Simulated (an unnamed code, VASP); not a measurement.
## One calculation of HgTe, two programs

```xyz
6
Lattice="4.4364 0.0000 0.0000 -2.2182 3.8420 0.0000 0.0000 0.0000 10.0679" Properties=species:S:1:pos:R:3 pbc="T T T"
Hg    0.7930    1.3736    0.0000
Hg   -1.4251    2.4684    6.7119
Hg    2.8503    0.0000    3.3560
Te    0.9999    1.7318    5.0339
Te   -1.2183    2.1102    1.6780
Te    2.4366    0.0000    8.3899
```

Alike in both runs: functional LDA; k mesh 6 × 6 × 4; occupations gaussian, width 0.02 eV; no spin polarisation.

The unnamed code relaxed the structure, and its values are those at the end. VASP's run is a single point on that final structure, the one shown.

```csv
,VASP,unnamed code
version,VASP 6.6.1,unnamed code
potentials or method,"VASP PAW LDA potentials, release 64 (Hg, Te)","scalar-relativistic, plane waves, PAW"
plane-wave cutoff (eV),520,420
valence electrons in the cell,54,108
```

```csv
,VASP,unnamed code,unnamed code less VASP
gap on the k mesh at the Fermi level (eV),0.34,0.34,+0.008
least direct gap on the mesh (eV),0.59,0.59,-0.001
pressure (GPa),0.4,0.0,-0.40
rms of the force components (eV/Å),0.023,0.000,-0.0230
```

LDA's correlation is that of Perdew and Zunger in VASP and of Perdew and Wang (1992) in the unnamed code. VASP's potentials hold 54 valence electrons a cell and the unnamed code's 108, so a difference there can come from the potentials and not from the codes.

Neither program's run includes spin-orbit coupling.

Time and hardware:

|  | unnamed code | VASP |
| --- | --- | --- |
| wall time | 88 s | not given |
| run on | 1 thread | 1 core |
| processor | Intel Xeon 6975P-C (Granite Rapids) | AMD EPYC 7R13 (Zen 3) |
| launch command | `dft run input.yaml --threads 1 --pin off --max-ram 2560MiB --backend cpu --events-out ev --progress --plain --runs-dir out` | `mpirun -np 1 vasp_std > vasp.out` |

Each run was timed once on a host shared with other jobs, which can slow it. The unnamed code's time covers its whole relaxation, of 8 steps. The unnamed code was a development build. These times show the scale of the cost.
